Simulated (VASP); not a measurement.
# CoW3 (Pmma) in VASP: single point with PBEsol

Aim: the single point of CoW3 with PBEsol.

Program: VASP 6.6.1. These are calculated values, not measurements. Logs are shortened: lines on timing, memory, paths and dates and some standing lists are left out, and cuts for length are marked.

### 1 The cell of the first run

The structure is orthorhombic, space group Pmma (No. 51). The conventional cell has a = 7.716 Å, b = 3.858 Å, c = 3.858 Å, α = 90.00°, β = 90.00°, γ = 90.00°. Co (site symmetry 2/m) has 12 W at 2.52 to 2.95 Å within 3.3 Å. W (site symmetry mm2) has 4 Co at 2.52 to 2.95 Å and 8 W at 2.71 to 2.74 Å within 3.3 Å. W (site symmetry mm2) has 8 W at 2.54 to 2.93 Å and 4 Co at 2.74 Å within 3.3 Å. Within 3.3 Å of W (site symmetry 2/m) lie 8 W at 2.54 to 2.93 Å and 4 Co at 2.73 Å.

### 2 Single point, PBEsol (atoms displaced along a vibrational mode)

File INCAR:

```
PREC = Accurate ; ENCUT = 520
EDIFF = 1E-6 ; ISMEAR = 0
SIGMA = 0.15 ; LREAL = F
LASPH = T ; NELM = 60
ALGO = Fast ; ISIF = 2
LWAVE = F ; LCHARG = T
GGA = PS ; LELF = T
LVHAR = T ; NBANDS = 61
```

File KPOINTS:

```
Automatic mesh
0
Gamma
  12 12 6
```

File POSCAR:

```
CoW3
1.0
    3.8582449768      0.0000000000      0.0000000000
    0.0000000000      3.8582449768      0.0000000000
    0.0000000000      0.0000000000      7.7164899537
Co W
2 6
Direct
    0.0000000000      0.0000000000      0.5000000000
    0.0000000000      0.0000000000      0.0000000000
    0.0000000000      0.5777555603      0.2500000000
    0.0000000000      0.4222444397      0.7500000000
    0.5000000000      0.0725928305      0.2500000000
    0.5000000000     -0.0725928305      0.7500000000
    0.5000000000      0.5000000000      0.5000000000
    0.5000000000      0.5000000000      0.0000000000
```

Potentials or basis: VASP PAW PBE potentials, release 64 (Co, W_sv).

On the command line:

```bash
$ cat potpaw_PBE.64/Co/POTCAR potpaw_PBE.64/W_sv/POTCAR > POTCAR
$ mpirun -np 1 vasp_std > vasp.out
```

OUTCAR:

```text
PREC = Accurate
   ENCUT = 520
   EDIFF = 1E-6
   ISMEAR = 0
   LREAL = F
   LASPH = T
   NELM = 60
   ISIF = 2
   GGA = PS

 ion  position               nearest neighbor table
   1  0.000  0.000  0.500-   3 2.52   4 2.52   7 2.73   7 2.73   7 2.73   7 2.73   5 2.74   6 2.74
                             5 2.74   6 2.74   4 2.95   3 2.95
   2  0.000  0.000  0.000-   3 2.52   4 2.52   8 2.73   8 2.73   8 2.73   8 2.73   5 2.74   6 2.74
                             5 2.74   6 2.74   4 2.95   3 2.95
   3  0.000  0.578  0.250-   1 2.52   2 2.52   5 2.71   5 2.71   5 2.74   5 2.74   8 2.74   7 2.74
                             8 2.74   7 2.74   2 2.95   1 2.95
   4  0.000  0.422  0.750-   1 2.52   2 2.52   6 2.71   6 2.71   6 2.74   6 2.74   7 2.74   8 2.74
                             7 2.74   8 2.74   1 2.95   2 2.95
   5  0.500  0.073  0.250-   7 2.54   8 2.54   3 2.71   3 2.71   3 2.74   3 2.74   2 2.74   1 2.74
                             2 2.74   1 2.74   7 2.93   8 2.93
   6  0.500  0.927  0.750-   7 2.54   8 2.54   4 2.71   4 2.71   4 2.74   4 2.74   1 2.74   2 2.74
                             1 2.74   2 2.74   7 2.93   8 2.93
   7  0.500  0.500  0.500-   5 2.54   6 2.54   1 2.73   1 2.73   1 2.73   1 2.73   4 2.74   3 2.74
                             4 2.74   3 2.74   5 2.93   6 2.93
   8  0.500  0.500  0.000-   5 2.54   6 2.54   2 2.73   2 2.73   2 2.73   2 2.73   4 2.74   3 2.74
                             4 2.74   3 2.74   5 2.93   6 2.93

  LATTYP: Found a simple tetragonal cell.
 ALAT       =     3.8582449768
 C/A-ratio  =     2.0000000000

  Lattice vectors:

 A1 = (   3.8582449768,   0.0000000000,   0.0000000000)
 A2 = (   0.0000000000,   3.8582449768,   0.0000000000)
 A3 = (   0.0000000000,   0.0000000000,   7.7164899537)

Analysis of symmetry for initial positions (statically):
=====================================================================
 Subroutine PRICEL returns:
 Original cell was already a primitive cell.

 Routine SETGRP: Setting up the symmetry group for a
 simple tetragonal supercell.

 Subroutine GETGRP returns: Found  8 space group operations
 (whereof  4 operations were pure point group operations)
 out of a pool of 16 trial point group operations.

The static configuration has the point symmetry C_2h.
 The point group associated with its full space group is D_2h.

Analysis of symmetry for dynamics (positions and initial velocities):
=====================================================================
 Subroutine PRICEL returns:
 Original cell was already a primitive cell.

 Routine SETGRP: Setting up the symmetry group for a
 simple tetragonal supercell.

 Subroutine GETGRP returns: Found  8 space group operations
 (whereof  4 operations were pure point group operations)
 out of a pool of 16 trial point group operations.

[... 120 lines left out ...]
   ISYM   =      2    0-nonsym 1-usesym 2-fastsym
   POTIM  = 0.5000    time-step for ionic-motion
   TEBEG  =    0.0;   TEEND  =   0.0 temperature during run
   PSTRESS=    0.0 pullay stress
   NELECT =     102.0000    total number of electrons
   NUPDOWN=      -1.0000    fix difference up-down
   EMIN   =  10.00;   EMAX   =-10.00  energy-range for DOS
   EFERMI =   0.00;   METHOD = LEGACY
   ISMEAR =     0;   SIGMA  =   0.15  broadening in eV -4-tet -1-fermi 0-gaus
   EFERMI_NEDOS =   21; number of points for ismear=-14 and -15
   IALGO  =     68    algorithm
   IMIX   =      4    mixing-type and parameters
     AMIX     =   0.40;   BMIX     =  1.00
     AMIX_MAG =   1.60;   BMIX_MAG =  1.00
  volume/ion in A,a.u.               =      14.36        96.90
  Fermi-wavevector in a.u.,A,eV,Ry     =   1.573530  2.973541 33.687989  2.475997
  Thomas-Fermi vector in A             =   2.674801
   LORBIT       =      0    0 simple, 1 ext, 2 COOP (PROOUT), +10 PAW based schemes
   GGA     = PS    functional components
   LHFCALC =     F    Hartree Fock is set to
   AEXX    =    0.0000 exact exchange contribution
   IVDW    =     0    specifies the selected vdW correction
   LEPSILON=     F    determine dielectric tensor
   LRPA    =     F    only Hartree local field effects (RPA)
 non-spin polarized calculation
 RMM-DIIS sequential band-by-band and
 Gauss-broadening in eV      SIGMA  =   0.15
  energy-cutoff  :      520.00
  volume of cell :      114.87
 maximum number of plane-waves:      3116
 NGX is ok and might be reduce to    30
   NGX = 15   NGY = 15   NGZ = 29

 number of electron     102.0000036 magnetization

 Free energy of the ion-electron system (eV)
  ---------------------------------------------------
  ext. energy  EPLUGINS =         0.00000000
  ---------------------------------------------------
  free energy    TOTEN  =       -95.24272695 eV

  energy without entropy =      -95.13426042  energy(sigma->0) =      -95.18849368

 E-fermi :  10.9108     XC(G=0): -13.7949

 val. band max:       10.9105199520   @ k =   0.5000   0.0833   0.0000
 cond. band min:      10.9118244420   @ k =   0.1667   0.0000   0.5000
 fundamental gap:      0.0013044900
 Fermi energy:        10.9107619426

 k-point     1 :       0.0000    0.0000    0.0000
  band No.  band energies     occupation
      1     -62.7751      2.00000
      2     -62.6990      2.00000
      3     -62.6382      2.00000
      4     -62.5897      2.00000
      5     -62.5701      2.00000
      6     -62.5424      2.00000
[... 1525 lines left out ...]
     60      12.6965      0.00000
     61      13.6095      0.00000

 [... further k-points ...]
[... 5 lines left out ...]
  --------------------------------------------------------------------------------------
  -------------------------------------------------------------------------------------
  Total        1.9044215      3.3078652      6.1269052      0.0000000      0.0000000      0.0000000
  in kB       26.5628246     46.1380242     85.4579264      0.0000000      0.0000000      0.0000000
  external PRESSURE =      52.7195917 kB  Pullay stress =       0.0000000 kB

 VOLUME and BASIS-vectors are now :
 -----------------------------------------------------------------------------
  energy-cutoff  :      520.00
  volume of cell :      114.87
      direct lattice vectors                 reciprocal lattice vectors
     3.858244977  0.000000000  0.000000000     0.259185201  0.000000000  0.000000000
     0.000000000  3.858244977  0.000000000     0.000000000  0.259185201  0.000000000
     0.000000000  0.000000000  7.716489954     0.000000000  0.000000000  0.129592601

 POSITION                                       TOTAL-FORCE (eV/Angst)
 -----------------------------------------------------------------------------------
      0.00000      0.00000      3.85824         0.000000     -0.000000      0.000000
      0.00000      0.00000      0.00000         0.000000     -0.000000      0.000000
      0.00000      2.22912      1.92912        -0.000000     -1.765725     -0.000000
      0.00000      1.62912      5.78737         0.000000      1.765725      0.000000
      1.92912      0.28008      1.92912         0.000000     -1.893836      0.000000
      1.92912      3.57816      5.78737         0.000000      1.893836      0.000000
      1.92912      1.92912      3.85824         0.000000     -0.000000      0.000000
      1.92912      1.92912      0.00000         0.000000     -0.000000      0.000000
 -----------------------------------------------------------------------------------
    total drift:                                0.000000      0.000000      0.000000

  FREE ENERGIE OF THE ION-ELECTRON SYSTEM (eV)
  ---------------------------------------------------
  free  energy   TOTEN  =       -95.2427269475 eV

  energy  without entropy=      -95.1342604179  energy(sigma->0) =      -95.18849368
```

OSZICAR:

```text
N       E                     dE             d eps       ncg     rms          rms(c)
DAV:   1     0.140246637879E+04    0.14025E+04   -0.55347E+04 23976   0.204E+03
DAV:   2     0.243809056218E+02   -0.13781E+04   -0.13478E+04 23959   0.645E+02
DAV:   3    -0.911427769609E+02   -0.11552E+03   -0.10651E+03 25477   0.180E+02
[... 15 lines left out ...]
RMM:  19    -0.952427024561E+02    0.72581E-04   -0.86196E-04 35688   0.655E-02    0.476E-02
RMM:  20    -0.952427260838E+02   -0.23628E-04   -0.20023E-04 32467   0.315E-02    0.379E-02
RMM:  21    -0.952427260684E+02    0.15356E-07   -0.47369E-05 29795   0.172E-02    0.193E-02
RMM:  22    -0.952427265734E+02   -0.50498E-06   -0.21590E-05 26835   0.997E-03    0.346E-03
RMM:  23    -0.952427269475E+02   -0.37410E-06   -0.40003E-06 20376   0.603E-03
   1 F= -.95242727E+02 E0= -.95188494E+02  d E =-.108467E+00
```

stdout:

```text
POSCAR found type information on POSCAR CoW
 POSCAR found :  2 types and       8 ions
 scaLAPACK will be used
 -----------------------------------------------------------------------------
|                                                                             |
|                                                                             |
|     You enforced a specific xc type in the INCAR file but a different       |
|     I HOPE YOU KNOW WHAT YOU ARE DOING!                                     |
|                                                                             |
 -----------------------------------------------------------------------------

 LDA part: xc-table for (Slater+PW92), standard interpolation
 POSCAR, INCAR and KPOINTS ok, starting setup
 FFT: planning ... GRIDC
 FFT: planning ... GRID_SOFT
 FFT: planning ... GRID
 WAVECAR not read
 entering main loop
```

It took 72 min on 1 thread of Oxide Virtual Turin-like, shared host; peak memory 0.94 GiB.

What came out:

```
Free energy            : -95.2427 eV
Pressure               : 5.3 GPa
Largest force          : 1.894 eV/Å
Band gap on the k mesh : zero (bands 51 and 52 overlap by 1.51 eV)
```

Forces in eV/Å, atoms in the order of the input:
```
Co   0.000  0.000  0.000
Co   0.000  0.000  0.000
W    0.000 -1.766  0.000
W    0.000  1.766  0.000
W    0.000 -1.894  0.000
W    0.000  1.894  0.000
W    0.000  0.000  0.000
W    0.000  0.000  0.000
```

Stress tensor (GPa, compression positive):
```
2.66 0.00 0.00
0.00 4.61 0.00
0.00 0.00 8.55
```

Levels at points of the mesh, in eV from the Fermi level:
```tsv
k point	band 48	band 49	band 50	band 51	band 52	band 53	band 54	band 55
(0.00, 0.00, 0.00)	0.42	0.43	0.50	0.61	0.81	1.24	1.84	1.90
(0.50, 0.00, 0.00)	-1.08	-0.15	0.14	0.20	0.36	0.62	0.69	0.76
(0.00, 0.50, 0.00)	-1.16	-0.72	-0.11	0.20	0.52	0.63	0.69	0.71
(0.50, 0.50, 0.00)	-0.80	-0.22	0.31	0.45	0.65	0.69	0.93	0.93
(0.00, 0.00, 0.50)	0.07	0.52	0.52	0.91	0.91	1.39	1.39	2.43
(0.50, 0.00, 0.50)	-1.20	-0.45	-0.45	0.13	0.13	0.77	0.77	1.09
(0.00, 0.50, 0.50)	-1.11	-0.49	-0.49	0.20	0.20	0.26	0.26	0.91
(0.50, 0.50, 0.50)	-0.89	-0.61	-0.61	-0.24	-0.24	-0.11	-0.11	0.24
```

Caveat: the cell differs from its parent crystal (atoms displaced along a vibrational mode); the cell stands under pressure; the PAW data sets were made with another functional, which shifts forces and pressure a little; spin-orbit coupling is left out, which moves the levels of the heavy elements; the run has no spin polarisation.
